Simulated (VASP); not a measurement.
# CoSn2: single point with PBEsol

Crystal: CoSn2.

```
Co Sn
1.0
    -3.10847    3.10847    2.66953
     3.10847   -3.10847    2.66953
     3.10847    3.10847   -2.66953
Co Sn
2 4
Direct
  0.25000 0.25000 0.00000
  0.75000 0.75000 0.00000
  0.66600 0.16600 0.83199
  0.16600 0.33400 0.50000
  0.33400 0.83400 0.16801
  0.83400 0.66600 0.50000
```

| Quantity | Value |
| --- | --- |
| Program | VASP 6.6.1 |
| Task | single point |
| Functional | PBEsol |
| Potentials or basis | VASP PAW PBE potentials, release 64 (Co, Sn_d) |
| Cutoff | 520 eV |
| k mesh | 8 × 8 × 8 |
| Occupations | gaussian, width 0.1 eV |
| Spin | no spin polarisation |
| Dipole correction | no |
| Further INCAR settings | ALGO = Fast; EDIFF = 1e-06; NBANDS = 46 |

- Pressure: 4.0 GPa
- Largest force: 0.004 eV/Å
- Band gap on the k mesh: zero (bands 37 and 38 overlap by 1.76 eV)

Forces on the atoms (eV/Å):
```
Co   0.000  0.000  0.000
Co   0.000  0.000  0.000
Sn   0.003  0.003  0.000
Sn  -0.003  0.003  0.000
Sn  -0.003 -0.003  0.000
Sn   0.003 -0.003  0.000
```

Levels at points of the mesh, in eV from the Fermi level:
```tsv
k point	band 35	band 36	band 37	band 38	band 39	band 40
(0.00, 0.00, 0.00)	-1.21	-1.10	-0.62	-0.62	0.45	0.57
(0.50, 0.00, 0.00)	-0.76	-0.76	0.23	0.23	2.10	2.10
(0.50, 0.50, 0.00)	-1.12	-0.74	-0.61	0.77	0.90	1.56
(0.50, 0.50, 0.50)	-0.73	0.28	0.38	1.69	2.73	2.73
```

Run time: 2.9 min on 1 thread of AMD EPYC 9R45 96-Core Processor (Zen 5), with other jobs on the host, peak memory 0.35 GiB.

Caveat: the cell stands under pressure; the PAW data sets were made with another functional, which shifts forces and pressure a little; spin-orbit coupling is left out, which moves the levels of the heavy elements; the run has no spin polarisation. Spin polarisation is off, so any magnetic state and its effect on volume and gap are missing.
